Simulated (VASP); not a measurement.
# GaN (n.b) in VASP: single point with PBEsol

Aim: the single point of GaN (n.b) with PBEsol.

Program: VASP 6.6.1. These are calculated values, not measurements. Logs are shortened: lines on timing, memory, paths and dates and some standing lists are left out, and cuts for length are marked.

### 1 The cell of the first run

The cell holds a slab with vacuum, 2 atoms: a = 3.164 Å, b = 3.164 Å, c = 21.740 Å, α = 90.00°, β = 90.00°, γ = 120.00°.

### 2 Single point, PBEsol

Contents of INCAR:

```
PREC = Accurate
ENCUT = 520
EDIFF = 1E-6
ISMEAR = 0
SIGMA = 0.04
LREAL = F
LASPH = T
NELM = 120
ALGO = Normal
ISIF = 2
LWAVE = F
LCHARG = F
LDIPOL = T
IDIPOL = 3
DIPOL = 0.5 0.5 0.644
GGA = PS
NBANDS = 16
GGA_COMPAT = F
NELMDL = -8
```

Contents of KPOINTS:

```
regular mesh
0
Gamma
  12 12 1
```

Contents of POSCAR:

```
GaN
1.0
    3.1640983653      0.0000000000      0.0000000000
   -1.5820491827      2.7401895645      0.0000000000
    0.0000000000      0.0000000000     21.7400000000
Ga N
1 1
Direct
    0.3333333333      0.6666666667      0.6440425042
    0.0000000000      0.0000000000      0.6449090844
```

Potentials or basis: VASP PAW PBE potentials, release 64 (Ga_d, N).

Launch:

```bash
cat potpaw_PBE.64/Ga_d/POTCAR potpaw_PBE.64/N/POTCAR > POTCAR
mpirun -np 1 vasp_std > vasp.out
```

OUTCAR:

```text
PREC = Accurate
   ENCUT = 520
   EDIFF = 1E-6
   ISMEAR = 0
   LREAL = F
   LASPH = T
   NELM = 120
   ISIF = 2
   GGA = PS
   NELMDL = -8

 ion  position               nearest neighbor table
   1  0.333  0.667  0.644-   2 1.83   2 1.83   2 1.83
   2  0.000  0.000  0.645-   1 1.83   1 1.83   1 1.83

  LATTYP: Found a hexagonal cell.
 ALAT       =     3.1640983653
 C/A-ratio  =     6.8708356979

  Lattice vectors:

 A1 = (   3.1640983653,   0.0000000000,   0.0000000000)
 A2 = (  -1.5820491827,   2.7401895645,   0.0000000000)
 A3 = (   0.0000000000,   0.0000000000,  21.7400000000)

Analysis of symmetry for initial positions (statically):
=====================================================================
 Subroutine PRICEL returns:
 Original cell was already a primitive cell.

 Routine SETGRP: Setting up the symmetry group for a
 hexagonal supercell.

 Subroutine GETGRP returns: Found  6 space group operations
 (whereof  6 operations were pure point group operations)
 out of a pool of 24 trial point group operations.

The static configuration has the point symmetry C_3v.

Analysis of symmetry for dynamics (positions and initial velocities):
=====================================================================
 Subroutine PRICEL returns:
 Original cell was already a primitive cell.

 Routine SETGRP: Setting up the symmetry group for a
 hexagonal supercell.

 Subroutine GETGRP returns: Found  6 space group operations
 (whereof  6 operations were pure point group operations)
 out of a pool of 24 trial point group operations.

The dynamic configuration has the point symmetry C_3v.

 Subroutine INISYM returns: Found  6 space group operations
 (whereof  6 operations are pure point group operations),
 and found     1 'primitive' translations

----------------------------------------------------------------------------------------

                                     Primitive cell

  volume of cell :     188.4908

  direct lattice vectors                    reciprocal lattice vectors
     3.164098365  0.000000000  0.000000000     0.316045800  0.182469128  0.000000000
    -1.582049183  2.740189565  0.000000000     0.000000000  0.364938256  0.000000000
     0.000000000  0.000000000 21.740000000     0.000000000  0.000000000  0.045998160

  length of vectors
     3.164098365  3.164098365 21.740000000     0.364938256  0.364938256  0.045998160

  position of ions in fractional coordinates (direct lattice)
     0.333333333  0.666666667  0.644042504
     0.000000000  0.000000000  0.644909084

  ion indices of the primitive-cell ions
   primitive index   ion index
                 1           1
                 2           2

----------------------------------------------------------------------------------------

 KPOINTS: regular mesh

Automatic generation of k-mesh.
 Grid dimensions read from file:
 generate k-points for:   12   12    1

 Generating k-lattice:

  Cartesian coordinates                     Fractional coordinates (reciprocal lattice)
     0.026337150  0.015205761  0.000000000     0.083333333  0.000000000  0.000000000
     0.000000000  0.030411521  0.000000000     0.000000000  0.083333333  0.000000000
     0.000000000  0.000000000  0.045998160     0.000000000  0.000000000  1.000000000

  Length of vectors
     0.030411521  0.030411521  0.045998160

  Shift w.r.t. Gamma in fractional coordinates (k-lattice)
     0.000000000  0.000000000  0.000000000

 Subroutine IBZKPT returns following result:
 ===========================================

 Found     19 irreducible k-points:

 Following reciprocal coordinates:
            Coordinates               Weight
  0.000000  0.000000  0.000000      1.000000
  0.083333  0.000000  0.000000      6.000000
  0.166667 -0.000000  0.000000      6.000000
  0.250000 -0.000000  0.000000      6.000000
  0.333333 -0.000000  0.000000      6.000000
  0.416667  0.000000  0.000000      6.000000
[... 11 lines left out ...]
  0.333333  0.250000  0.000000     12.000000
  0.333333  0.333333  0.000000      2.000000
   k-points           NKPTS =     19   k-points in BZ     NKDIM =     19   number of bands    NBANDS=     16
   number of dos      NEDOS =    301   number of ions     NIONS =      2
   total plane-waves  NPLWV =  93312
   dimension x,y,z NGX =    24 NGY =   24 NGZ =  162
   dimension x,y,z NGXF=    48 NGYF=   48 NGZF=  324
   ions per type =               1   1
   NGX,Y,Z   is equivalent  to a cutoff of  12.61, 12.61, 12.39 a.u.
   NGXF,Y,Z  is equivalent  to a cutoff of  25.22, 25.22, 24.78 a.u.
 SYSTEM =  unknown system
   PREC   = accura    normal or accurate (medium, high low for compatibility)
   ISTART =      0    job   : 0-new  1-cont  2-samecut
   ICHARG =      2    charge: 1-file 2-atom 10-const
   ISPIN  =      1    spin polarized calculation?
   LNONCOLLINEAR =      F non collinear calculations
   LSORBIT =      F    spin-orbit coupling
   LASPH  =      T    aspherical Exc in radial PAW
   ENCUT  =  520.0 eV  38.22 Ry    6.18 a.u.   5.88  5.88 40.42*2*pi/ulx,y,z
   NELM   =    120;   NELMIN=  2; NELMDL= -8     # of ELM steps
   EDIFF  = 0.1E-05   stopping-criterion for ELM
   LREAL  =      F    real-space projection
   EDIFFG = 0.1E-04   stopping-criterion for IOM
   NSW    =      0    number of steps for IOM
   IBRION =     -1    ionic relax: 0-MD 1-quasi-New 2-CG
   NFREE  =      0    steps in history (QN), initial steepest desc. (CG)
   ISIF   =      2    stress and relaxation
   ISYM   =      2    0-nonsym 1-usesym 2-fastsym
   POTIM  = 0.5000    time-step for ionic-motion
   TEBEG  =    0.0;   TEEND  =   0.0 temperature during run
   PSTRESS=    0.0 pullay stress
   NELECT =      18.0000    total number of electrons
   NUPDOWN=      -1.0000    fix difference up-down
   EMIN   =  10.00;   EMAX   =-10.00  energy-range for DOS
   EFERMI =   0.00;   METHOD = LEGACY
   ISMEAR =     0;   SIGMA  =   0.04  broadening in eV -4-tet -1-fermi 0-gaus
   EFERMI_NEDOS =   21; number of points for ismear=-14 and -15
   IALGO  =     38    algorithm
   IMIX   =      4    mixing-type and parameters
     AMIX     =   0.40;   BMIX     =  1.00
     AMIX_MAG =   1.60;   BMIX_MAG =  1.00
  volume/ion in A,a.u.               =      94.25       636.00
  Fermi-wavevector in a.u.,A,eV,Ry     =   0.748288  1.414060  7.618383  0.559935
  Thomas-Fermi vector in A             =   1.844541
   LORBIT       =      0    0 simple, 1 ext, 2 COOP (PROOUT), +10 PAW based schemes
   GGA     = PS    functional components
   LHFCALC =     F    Hartree Fock is set to
   AEXX    =    0.0000 exact exchange contribution
   IVDW    =     0    specifies the selected vdW correction
   LEPSILON=     F    determine dielectric tensor
   LRPA    =     F    only Hartree local field effects (RPA)
 non-spin polarized calculation
 Gauss-broadening in eV      SIGMA  =   0.04
  energy-cutoff  :      520.00
  volume of cell :      188.49
 maximum number of plane-waves:      5118
 NGX is ok and might be reduce to    24
   NGX = 11   NGY = 11   NGZ = 81

 dipolmoment           0.000000      0.000000     -0.000001 electrons x Angstroem

 number of electron      18.0000006 magnetization

 dipolmoment           0.000000      0.000000      0.005483 electrons x Angstroem

 Free energy of the ion-electron system (eV)
  ---------------------------------------------------
  ext. energy  EPLUGINS =         0.00000000
  ---------------------------------------------------
  free energy    TOTEN  =       -12.25184824 eV

  energy without entropy =      -12.25184824  energy(sigma->0) =      -12.25184824

 E-fermi :  -3.9350     XC(G=0):  -2.0475

 val. band max:       -4.1496102157   @ k =   0.3333   0.3333   0.0000
 cond. band min:      -1.7123244030   @ k =   0.0000   0.0000   0.0000
 fundamental gap:      2.4372858126
 Fermi energy:        -3.9349742360

 k-point     1 :       0.0000    0.0000    0.0000
  band No.  band energies     occupation
      1     -19.5801      2.00000
      2     -17.4464      2.00000
      3     -17.4464      2.00000
      4     -17.1301      2.00000
      5     -17.1301      2.00000
      6     -16.4790      2.00000
[... 8 lines left out ...]
     15       2.9484      0.00000
     16       3.2890      0.00000

 k-point     2 :       0.0833    0.0000    0.0000
  band No.  band energies     occupation
      1     -19.5208      2.00000
      2     -17.4485      2.00000
      3     -17.4240      2.00000
      4     -17.1402      2.00000
      5     -17.1315      2.00000
      6     -16.4445      2.00000
[... 8 lines left out ...]
     15       3.1086      0.00000
     16       3.3607      0.00000

 k-point     3 :       0.1667   -0.0000    0.0000
  band No.  band energies     occupation
      1     -19.3622      2.00000
      2     -17.4466      2.00000
      3     -17.3619      2.00000
      4     -17.1674      2.00000
      5     -17.1354      2.00000
      6     -16.3348      2.00000
[... 8 lines left out ...]
     15       3.5481      0.00000
     16       3.5727      0.00000

 k-point     4 :       0.2500   -0.0000    0.0000
  band No.  band energies     occupation
      1     -19.1599      2.00000
      2     -17.4242      2.00000
      3     -17.2744      2.00000
      4     -17.2035      2.00000
      5     -17.1406      2.00000
      6     -16.1308      2.00000
[... 8 lines left out ...]
     15       3.9278      0.00000
     16       4.1173      0.00000
[... 229 lines left out ...]
 k-point    17 :       0.2500    0.2500    0.0000
  band No.  band energies     occupation
      1     -18.8192      2.00000
      2     -17.3883      2.00000
      3     -17.2508      2.00000
      4     -17.1738      2.00000
      5     -17.1092      2.00000
      6     -15.2719      2.00000
[... 8 lines left out ...]
     15       5.6266      0.00000
     16       5.6828      0.00000

 k-point    18 :       0.3333    0.2500    0.0000
  band No.  band energies     occupation
      1     -18.7675      2.00000
      2     -17.3729      2.00000
      3     -17.2552      2.00000
      4     -17.1835      2.00000
      5     -17.0966      2.00000
      6     -14.9939      2.00000
[... 8 lines left out ...]
     15       6.5010      0.00000
     16       6.6362      0.00000

 k-point    19 :       0.3333    0.3333    0.0000
  band No.  band energies     occupation
      1     -18.7457      2.00000
      2     -17.3741      2.00000
      3     -17.2523      2.00000
      4     -17.1916      2.00000
      5     -17.0966      2.00000
      6     -14.8776      2.00000
[... 8 lines left out ...]
     15       7.3269      0.00000
     16       7.6861      0.00000

------------------------ aborting loop because EDIFF is reached ----------------------------------------

 vacuum level on the upper side and lower side of the slab       (xc-potential included)         0.046        -0.066

  FORCE on cell =-STRESS in cart. coord.  units (eV):
  Direction    XX          YY          ZZ          XY          YZ          ZX
  --------------------------------------------------------------------------------------
  -------------------------------------------------------------------------------------
  Total        0.5442896      0.5442896     -0.0213837     -0.0000000      0.0000000     -0.0000000
  in kB        4.6264777      4.6264777     -0.1817622     -0.0000000      0.0000000     -0.0000000
  external PRESSURE =       3.0237310 kB  Pullay stress =       0.0000000 kB

 VOLUME and BASIS-vectors are now :
 -----------------------------------------------------------------------------
  energy-cutoff  :      520.00
  volume of cell :      188.49
      direct lattice vectors                 reciprocal lattice vectors
     3.164098365  0.000000000  0.000000000     0.316045800  0.182469128  0.000000000
    -1.582049183  2.740189565  0.000000000     0.000000000  0.364938256  0.000000000
     0.000000000  0.000000000 21.740000000     0.000000000  0.000000000  0.045998160

 POSITION                                       TOTAL-FORCE (eV/Angst)
 -----------------------------------------------------------------------------------
     -0.00000      1.82679     14.00148         0.000000     -0.000000      0.069830
      0.00000      0.00000     14.02032        -0.000000      0.000000     -0.069830
 -----------------------------------------------------------------------------------
    total drift:                               -0.000005      0.000004      0.000535

  FREE ENERGIE OF THE ION-ELECTRON SYSTEM (eV)
  ---------------------------------------------------
  free  energy   TOTEN  =       -12.2518482392 eV

  energy  without entropy=      -12.2518482392  energy(sigma->0) =      -12.25184824

 vacuum level on the upper side and lower side of the slab         1.280         1.166
```

Run time: 46 s. Hardware: 1 thread of Intel Xeon 6975P-C (Granite Rapids), shared host; peak memory 0.29 GiB.

Results:

| Property | Result |
| --- | --- |
| Free energy | -12.2518 eV |
| Largest force | 0.070 eV/Å |
| Band gap on the k mesh | 2.44 eV, indirect (least direct gap 2.64 eV) |

Forces in eV/Å, atoms in the order of the input:
```
Ga   0.000  0.000  0.070
N    0.000  0.000 -0.070
```

Caveat: the PAW data sets were made with another functional, which shifts forces and pressure a little.
